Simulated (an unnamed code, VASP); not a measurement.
**Two plane-wave programs on ZnS**

```
CELL_PARAMETERS angstrom
3.81100 0.00000 0.02858
-1.90550 3.30042 -0.01429
0.04675 0.00000 6.23400
ATOMIC_POSITIONS crystal
Zn 0.33333 0.66667 0.00000
Zn 0.66667 0.33333 0.50000
S 0.33333 0.66667 0.38500
S 0.66667 0.33333 0.88500
```

Change from the starting cell: strain +0.0150 x Voigt [0, 0, 0, 0, 1, 0], atoms carried along.

Alike in both runs: task single point; functional PBE; k mesh 12 × 12 × 6; occupations gaussian, width 0.05 eV; no spin polarisation.

```csv
,VASP,unnamed code
version,VASP 6.6.1,unnamed code
potentials or method,"VASP PAW PBE potentials, release 64 (Zn, S)","scalar-relativistic, plane waves, PAW"
plane-wave cutoff (eV),520,420
valence electrons in the cell,36,36
```

|  | VASP | unnamed code | unnamed code less VASP |
| --- | --- | --- | --- |
| gap on the k mesh at the Fermi level (eV) | 2.23 | 2.22 | -0.005 |
| least direct gap on the mesh (eV) | 2.23 | 2.22 | -0.005 |
| pressure (GPa) | 2.5 | 2.3 | -0.16 |
| traceless stress, the component that is largest in VASP (GPa) | -1.37 | -1.35 | +0.023 |
| rms of the force components (eV/Å) | 0.189 | 0.188 | -0.0019 |

Atom by atom the forces differ by 0.002 eV/Å (rms over components). With one functional, cell and mesh, what is left measures potentials, basis and numerics.

Run times:

- unnamed code: 27 s of wall time on 1 thread of an Arm Neoverse V2, started by `dft run input.yaml --threads 1 --pin off --max-ram 2560MiB --backend cpu --events-out ev --progress --plain --runs-dir out`.

Each run was timed once on a shared host, so it is rough. A time includes anything else that the run computed. The unnamed code was a development build.
